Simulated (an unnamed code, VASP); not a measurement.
One calculation of HfZr3S8, two programs

File INCAR:

```
PREC = Accurate
ENCUT = 520
EDIFF = 1E-7
ISMEAR = 0
SIGMA = 0.1
LREAL = False
LASPH = True
NELM = 100
ALGO = Normal
ISIF = 2
LWAVE = False
LCHARG = True
GGA = PE
LELF = True
LVHAR = True
NBANDS = 59
```

Contents of KPOINTS:

```
regular mesh
0
Gamma
  6 6 1
```

Contents of POSCAR:

```
HfZr3S8
1.0
    3.5760147800      0.0000000000      0.0000000000
   -1.7880073900      3.0969196400      0.0000000000
    0.0000000000      0.0000000000     23.4090947500
Zr Hf S
3 1 8
Direct
    0.0000000000      0.0000000000      0.0000000000
    0.0000000000      0.0000000000      0.2500000000
    0.0000000000      0.0000000000      0.7500000000
    0.0000000000      0.0000000000      0.5000000000
    0.6666666700      0.3333333300      0.1905225100
    0.6666666700      0.3333333300      0.4405225100
    0.6666666700      0.3333333300      0.6905225100
    0.6666666700      0.3333333300      0.9405225100
    0.3333333300      0.6666666700      0.0594774900
    0.3333333300      0.6666666700      0.3094774900
    0.3333333300      0.6666666700      0.5594774900
    0.3333333300      0.6666666700      0.8094774900
```

Input for the unnamed code:

```yaml
crystal:
  lattice:
    - [3.57601478, 0.0, 0.0]
    - [-1.78800739, 3.09691964, 0.0]
    - [0.0, 0.0, 23.40909475]
  atoms:
    - { symbol: Zr, position: [0.0, 0.0, 0.0] }
    - { symbol: Zr, position: [0.0, 0.0, 0.25] }
    - { symbol: Zr, position: [0.0, 0.0, 0.75] }
    - { symbol: Hf, position: [0.0, 0.0, 0.5] }
    - { symbol: S, position: [0.66666667, 0.33333333, 0.19052251] }
    - { symbol: S, position: [0.66666667, 0.33333333, 0.44052251] }
    - { symbol: S, position: [0.66666667, 0.33333333, 0.69052251] }
    - { symbol: S, position: [0.66666667, 0.33333333, 0.94052251] }
    - { symbol: S, position: [0.33333333, 0.66666667, 0.05947749] }
    - { symbol: S, position: [0.33333333, 0.66666667, 0.30947749] }
    - { symbol: S, position: [0.33333333, 0.66666667, 0.55947749] }
    - { symbol: S, position: [0.33333333, 0.66666667, 0.80947749] }
basis:
  ecutwfc: 420
kpoints:
  mp_grid: { grid: [6, 6, 1] }
hamiltonian:
  xc: pbe
scf:
  occupations: { method: gaussian, width: 0.1 }
  lower_state_search: "off"
output:
  forces: true
  stress: true
  eigenvalues: true
```

Alike in both runs: task single point; functional PBE; k mesh 6 × 6 × 1; occupations gaussian, width 0.1 eV; no spin polarisation.

|  | VASP | unnamed code |
| --- | --- | --- |
| version | VASP 6.6.1 | unnamed code |
| potentials or method | VASP PAW PBE potentials, release 64 (Zr_sv, Hf_pv, S) | scalar-relativistic, plane waves, PAW |
| plane-wave cutoff (eV) | 520 | 420 |
| valence electrons in the cell | 94 | 110 |

```csv
,VASP,unnamed code,unnamed code less VASP
gap on the k mesh at the Fermi level (eV),1.01,1.01,-0.008
least direct gap on the mesh (eV),1.63,1.62,-0.010
pressure (GPa),10.2,10.3,+0.17
"traceless stress, the component that is largest in VASP (GPa)",-0.42,-0.47,-0.046
rms of the force components (eV/Å),0.570,0.574,+0.0040
```

Atom by atom the forces differ by 0.016 eV/Å (rms over components). VASP's potentials hold 94 valence electrons a cell and the unnamed code's 110, so a difference there can come from the potentials and not from the codes.

Neither program's run includes spin-orbit coupling.

Time and hardware:

- unnamed code: 7.8 s of wall time on 1 thread of an Intel Xeon Platinum 8259CL (Skylake/Cascade Lake), started by `dft run input.yaml --threads 1 --pin off --max-ram 2560MiB --backend cpu --events-out ev --progress --plain --runs-dir out`.

Each time is that of a single run on a host shared with other jobs, which can slow it. A run may also have computed things that aren't shown. The unnamed code was a development build. These times show the scale of the cost.
